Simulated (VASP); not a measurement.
A run of VASP 6.6.1 is set up as follows.

The input INCAR:

```
SYSTEM = Ta
ALGO = Normal
EDIFF = 1E-8
ENCUT = 520
GGA = PE
ISIF = 2
ISMEAR = -1
LASPH = .True.
LCHARG = .False.
LEFG = .True.
LREAL = .False.
LWAVE = .False.
NBANDS = 12
NELM = 100
PREC = Accurate
SIGMA = 0.03
```

File KPOINTS:

```
k-points
0
Gamma
  13 13 13
  0 0 0
```

The input POSCAR:

```
Ta
1.0
    2.7046704528      0.0000000000      0.0000000000
    0.0000000000      2.7046704528      0.0000000000
    0.0000000000      0.0000000000      2.7046704528
Ta
1
Direct
    0.0000000000      0.0000000000      0.0000000000
```

Potentials or basis: VASP PAW PBE potentials, release 64 (Ta_pv).

Run with:

```sh
$ cat potpaw_PBE.64/Ta_pv/POTCAR > POTCAR
$ mpirun -np 1 vasp_std > vasp.out
```

**Question.** What does it give for the pressure?

**Answer.** 6.5 GPa.

Caveat: without QUAD_EFG the Cq values of the log hold for a quadrupole moment of 1 mb, not for the nuclei.

Timing: the VASP run behind this took 11 s of wall time on one MPI rank of Intel Xeon Platinum 8488C (Sapphire Rapids). The host was shared with other jobs, which can slow a run.
